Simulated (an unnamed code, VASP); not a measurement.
# SiC in VASP and in the unnamed code

The input INCAR:

```
SYSTEM = SiC
  ALGO = Normal
  EDIFF = 1E-6
  EDIFFG = -0.04
  ENCUT = 600
  GGA = PE
  IBRION = 2
  ISIF = 3
  ISMEAR = 0
  LASPH = .TRUE.
  LCHARG = .FALSE.
  LREAL = .FALSE.
  LWAVE = .FALSE.
  NELM = 80
  NSW = 90
  PREC = Accurate
  SIGMA = 0.1
```

KPOINTS

```
k-points
0
G
  8 8 8
  0 0 0
```

Contents of POSCAR:

```
SiC
1.0
    0.0000000000      3.9170895200      2.4885453000
    1.4367341800      0.0000000000      2.4885453000
    1.4367341800      3.9170895200      0.0000000000
Si C
1 1
Direct
    0.6666700100      0.6666700100      0.3333299900
    0.3333299900      0.3333299900      0.6666700100
```

Input for the unnamed code:

```yaml
crystal:
  lattice:
    - [0.0, 3.91708952, 2.4885453]
    - [1.43673418, 0.0, 2.4885453]
    - [1.43673418, 3.91708952, 0.0]
  atoms:
    - { symbol: Si, position: [0.66667001, 0.66667001, 0.33332999] }
    - { symbol: C, position: [0.33332999, 0.33332999, 0.66667001] }
basis:
  ecutwfc: 420
kpoints:
  mp_grid: { grid: [8, 8, 8] }
hamiltonian:
  xc: pbe
scf:
  occupations: { method: gaussian, width: 0.1 }
  lower_state_search: "off"
output:
  forces: true
  stress: true
  eigenvalues: true
relax:
  adjacent_minimum: "off"
  f_tol: 0.04
  max_steps: 70
  cell: { stress_tol: 0.4 }
```

Alike in both runs: task relaxation of cell and atoms; functional PBE; k mesh 8 × 8 × 8; occupations gaussian, width 0.1 eV; no spin polarisation.

|  | VASP | unnamed code |
| --- | --- | --- |
| version | VASP 6.6.1 | unnamed code |
| potentials or method | VASP PAW PBE potentials, release 64 (Si, C), cutoff 600 eV | scalar-relativistic, plane waves, PAW |
| valence electrons in the cell | 8 | 8 |

|  | VASP | unnamed code | unnamed code less VASP |
| --- | --- | --- | --- |
| gap on the k mesh at the Fermi level, each at its own relaxed structure (eV) | 1.38 | 1.39 | +0.015 |
| relaxed volume (Å³/atom) | 16.27 | 16.26 | -0.010 |
| relaxed cell length with the largest relative difference (Å) | 4.747 | 4.742 | -0.0045 |

Noted on VASP's run: the volume moved by over 15 %.

Time and hardware:

- unnamed code: 29 s of wall time on 1 thread of an Arm Neoverse V2, started by `dft run input.yaml --threads 1 --pin off --max-ram 2560MiB --backend cpu --events-out ev --progress --plain --runs-dir out`.

Each run was timed once on a host shared with other jobs, which can slow it. The unnamed code's time covers its whole relaxation, of 8 steps. The unnamed code was a development build. These times show the scale of the cost.
